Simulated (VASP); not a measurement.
# Sr2Re (P6/mmm) in VASP: further runs, part 2 of 2

VASP 6.6.1.

### Step 3. Relaxation of cell and atoms, PBE

This run uses another cell than the first one, of 25.60 Å³/atom.

INCAR reads:

```
SYSTEM = Sr2Re
PREC = Accurate ; ENCUT = 600
EDIFF = 1E-7 ; ISMEAR = 0
SIGMA = 0.1 ; LREAL = .FALSE.
LASPH = .TRUE. ; NELM = 120
ALGO = Normal ; ISIF = 3
LWAVE = .FALSE. ; LCHARG = .FALSE.
GGA = PE ; IBRION = 2
NSW = 90 ; EDIFFG = -0.04
GGA_COMPAT = .FALSE. ; NELMIN = 4
```

KPOINTS reads:

```
regular mesh
0
G
  6 6 6
  0 0 0
```

POSCAR reads:

```
Sr2Re
1.0
    5.4998786000      0.0000000000      0.0000000000
   -2.7499393000      4.7630345853      0.0000000000
    0.0000000000      0.0000000000      2.9317706313
Sr Re
2 1
Direct
    0.3333333333      0.6666666667      0.5000000000
    0.6666666667      0.3333333333      0.5000000000
    0.0000000000      0.0000000000      0.0000000000
```

Potentials or basis: VASP PAW PBE potentials, release 64 (Sr_sv, Re).

Launch:

```console
$ cat potpaw_PBE.64/Sr_sv/POTCAR potpaw_PBE.64/Re/POTCAR > POTCAR
$ mpirun -np 1 vasp_std > vasp.out
```

OUTCAR:

```text
SYSTEM = Sr2Re
   PREC = Accurate
   ENCUT = 600
   EDIFF = 1E-7
   ISMEAR = 0
   LREAL = .FALSE.
   LASPH = .TRUE.
   NELM = 120
   ISIF = 3
   GGA = PE
   IBRION = 2
   NSW = 90
   EDIFFG = -0.04
   NELMIN = 4

 ion  position               nearest neighbor table
   1  0.333  0.667  0.500-   2 3.18   2 3.18   2 3.18   3 3.50   3 3.50   3 3.50   3 3.50   3 3.50
                             3 3.50   2 4.32   2 4.32   2 4.32   2 4.32   2 4.32   2 4.32
   2  0.667  0.333  0.500-   1 3.18   1 3.18   1 3.18   3 3.50   3 3.50   3 3.50   3 3.50   3 3.50
                             3 3.50   1 4.32   1 4.32   1 4.32   1 4.32   1 4.32   1 4.32
   3  0.000  0.000  0.000-   1 3.50   2 3.50   1 3.50   2 3.50   1 3.50   1 3.50   2 3.50   2 3.50
                             2 3.50   2 3.50   1 3.50   1 3.50

  LATTYP: Found a hexagonal cell.
 ALAT       =     5.4998786000
 C/A-ratio  =     0.5330609718

  Lattice vectors:

 A1 = (   5.4998786000,   0.0000000000,   0.0000000000)
 A2 = (  -2.7499393000,   4.7630345853,   0.0000000000)
 A3 = (   0.0000000000,   0.0000000000,   2.9317706313)

Analysis of symmetry for initial positions (statically):
=====================================================================
 Subroutine PRICEL returns:
 Original cell was already a primitive cell.

 Routine SETGRP: Setting up the symmetry group for a
 hexagonal supercell.

 Subroutine GETGRP returns: Found 24 space group operations
 (whereof 24 operations were pure point group operations)
 out of a pool of 24 trial point group operations.

The static configuration has the point symmetry D_6h.

Analysis of symmetry for dynamics (positions and initial velocities):
=====================================================================
 Subroutine PRICEL returns:
 Original cell was already a primitive cell.

 Routine SETGRP: Setting up the symmetry group for a
 hexagonal supercell.

 Subroutine GETGRP returns: Found 24 space group operations
 (whereof 24 operations were pure point group operations)
 out of a pool of 24 trial point group operations.

The dynamic configuration has the point symmetry D_6h.

 Subroutine INISYM returns: Found 24 space group operations
 (whereof 24 operations are pure point group operations),
 and found     1 'primitive' translations

----------------------------------------------------------------------------------------

                                     Primitive cell

  volume of cell :      76.8010

  direct lattice vectors                    reciprocal lattice vectors
     5.499878600  0.000000000  0.000000000     0.181822195  0.104975093  0.000000000
    -2.749939300  4.763034585  0.000000000     0.000000000  0.209950187  0.000000000
     0.000000000  0.000000000  2.931770631     0.000000000  0.000000000  0.341090803

  length of vectors
     5.499878600  5.499878600  2.931770631     0.209950187  0.209950187  0.341090803

  position of ions in fractional coordinates (direct lattice)
     0.333333333  0.666666667  0.500000000
[... 115 lines left out ...]
  volume of cell :       76.80
 maximum number of plane-waves:      2590
 NGX is ok and might be reduce to    48

--------------------------------------- Ionic step        1  -------------------------------------------

 number of electron      27.0000000 magnetization

 Free energy of the ion-electron system (eV)
  ---------------------------------------------------
  ext. energy  EPLUGINS =         0.00000000
  ---------------------------------------------------
  free energy    TOTEN  =       -12.20220554 eV

  energy without entropy =      -12.18152122  energy(sigma->0) =      -12.19186338

------------------------ aborting loop because EDIFF is reached ----------------------------------------

  FORCE on cell =-STRESS in cart. coord.  units (eV):
  Direction    XX          YY          ZZ          XY          YZ          ZX
  --------------------------------------------------------------------------------------
  -------------------------------------------------------------------------------------
  Total        0.2706390      0.2706390      0.2363411     -0.0000000      0.0000000     -0.0000000
  in kB        5.6459118      5.6459118      4.9304088     -0.0000000      0.0000000     -0.0000000
  external PRESSURE =       5.4074108 kB  Pullay stress =       0.0000000 kB

 VOLUME and BASIS-vectors are now :
 -----------------------------------------------------------------------------
  energy-cutoff  :      600.00
  volume of cell :       76.80
      direct lattice vectors                 reciprocal lattice vectors
     5.499878600  0.000000000  0.000000000     0.181822195  0.104975093  0.000000000
    -2.749939300  4.763034585  0.000000000     0.000000000  0.209950187  0.000000000
     0.000000000  0.000000000  2.931770631     0.000000000  0.000000000  0.341090803

 POSITION                                       TOTAL-FORCE (eV/Angst)
 -----------------------------------------------------------------------------------
     -0.00000      3.17536      1.46589        -0.000000      0.000000      0.000000
      2.74994      1.58768      1.46589         0.000000      0.000000     -0.000000
      0.00000      0.00000      0.00000        -0.000000      0.000000      0.000000
 -----------------------------------------------------------------------------------
    total drift:                               -0.000000      0.000000     -0.000000

  FREE ENERGIE OF THE ION-ELECTRON SYSTEM (eV)
  ---------------------------------------------------
  free  energy   TOTEN  =       -12.2022055382 eV

  energy  without entropy=      -12.1815212214  energy(sigma->0) =      -12.19186338

--------------------------------------- Ionic step        2  -------------------------------------------

 number of electron      27.0000000 magnetization

 Free energy of the ion-electron system (eV)
  ---------------------------------------------------
  ext. energy  EPLUGINS =         0.00000000
  ---------------------------------------------------
  free energy    TOTEN  =       -12.20348776 eV

  energy without entropy =      -12.18233691  energy(sigma->0) =      -12.19291234

 E-fermi :   3.9041     XC(G=0): -10.2500

 val. band max:        3.8705263167   @ k =   0.3333   0.3333   0.5000
 cond. band min:       3.9146770466   @ k =   0.1667   0.1667   0.3333
 fundamental gap:      0.0441507300
 Fermi energy:         3.9041222655

 k-point     1 :       0.0000    0.0000    0.0000
  band No.  band energies     occupation
      1     -31.7778      2.00000
      2     -31.5385      2.00000
      3     -14.1534      2.00000
      4     -14.1534      2.00000
      5     -13.2435      2.00000
      6     -13.2435      2.00000
[... 457 lines left out ...]
      4     -14.8678      2.00000
      5     -13.8044      2.00000
      6     -13.6187      2.00000
[... 9 lines left out ...]
     16       5.1635      0.00000
     17       7.2254      0.00000

 [... further k-points ...]

------------------------ aborting loop because EDIFF is reached ----------------------------------------

  FORCE on cell =-STRESS in cart. coord.  units (eV):
  Direction    XX          YY          ZZ          XY          YZ          ZX
  --------------------------------------------------------------------------------------
  -------------------------------------------------------------------------------------
  Total       -0.0616380     -0.0616380     -0.0268372      0.0000000      0.0000000      0.0000000
  in kB       -1.2699106     -1.2699106     -0.5529186      0.0000000      0.0000000      0.0000000
  external PRESSURE =      -1.0309132 kB  Pullay stress =       0.0000000 kB

 VOLUME and BASIS-vectors are now :
 -----------------------------------------------------------------------------
  energy-cutoff  :      600.00
  volume of cell :       77.77
      direct lattice vectors                 reciprocal lattice vectors
     5.523814699  0.000000000 -0.000000000     0.181034313  0.104520209 -0.000000000
    -2.761907350  4.783763855  0.000000000    -0.000000000  0.209040419 -0.000000000
     0.000000000  0.000000000  2.942913041     0.000000000 -0.000000000  0.339799371

 POSITION                                       TOTAL-FORCE (eV/Angst)
 -----------------------------------------------------------------------------------
     -0.00000      3.18918      1.47146        -0.000000      0.000000     -0.000000
      2.76191      1.59459      1.47146         0.000000     -0.000000      0.000000
      5.52381      0.00000     -0.00000        -0.000000      0.000000     -0.000000
 -----------------------------------------------------------------------------------
    total drift:                               -0.000000      0.000000      0.000000

  FREE ENERGIE OF THE ION-ELECTRON SYSTEM (eV)
  ---------------------------------------------------
  free  energy   TOTEN  =       -12.2034877576 eV

  energy  without entropy=      -12.1823369144  energy(sigma->0) =      -12.19291234

 reached required accuracy - stopping structural energy minimisation
```

It took 2 min on 1 thread of Intel Xeon 8481C, shared host; peak memory 0.26 GiB.

What came out:

```yaml
Free_energy: -12.2035 eV
Relaxed_volume: 25.92 Å³/atom
Relaxed_cell: a = 5.524 Å, b = 5.524 Å, c = 2.943 Å, α = 90.00°, β = 90.00°, γ = 120.00°
Space_group_after_relaxing_to_0.1_Å: P6/mmm (No. 191)
Energy_gained_by_relaxing: 0.4 meV/atom
Ionic_steps: 2
Pressure_after_relaxing: -0.1 GPa
Band_gap_on_the_k_mesh: zero (an odd number of electrons rules out a gap without spin polarisation)
```

The path:
```
step  energy change (eV)  largest force (eV/Å)  pressure (GPa)  volume (Å³)
   1              0.0000                0.0000            0.54        76.80
   2             -0.0013                0.0000           -0.10        77.77
```

Final structure:
```
Sr Re
1.0
     5.52381    0.00000    0.00000
    -2.76191    4.78376    0.00000
     0.00000    0.00000    2.94291
Sr Re
2 1
Direct
  0.33333 0.66667 0.50000
  0.66667 0.33333 0.50000
  0.00000 0.00000 0.00000
```

Levels at points of the mesh, in eV from the Fermi level:
| k point | band 9 | band 10 | band 11 | band 12 | band 13 | band 14 | band 15 | band 16 | band 17 |
| --- | --- | --- | --- | --- | --- | --- | --- | --- | --- |
| (0.00, 0.00, 0.00) | -5.13 | -2.24 | -0.56 | -0.56 | 0.31 | 0.31 | 1.11 | 1.52 | 1.53 |
| (0.50, 0.00, 0.00) | -4.13 | -1.83 | -1.74 | -1.38 | -0.66 | 0.83 | 1.43 | 1.47 | 1.57 |
| (0.00, 0.00, 0.50) | -1.75 | -1.75 | -1.57 | -1.57 | -0.99 | -0.21 | 1.86 | 1.86 | 2.52 |
| (0.50, 0.00, 0.50) | -2.19 | -1.88 | -1.58 | -0.87 | -0.13 | 0.12 | 0.93 | 1.11 | 3.19 |

Caveat: spin-orbit coupling is left out, which moves the levels of the heavy elements.

The gap in the log of VASP goes by the Fermi energy; the results here count the filled bands.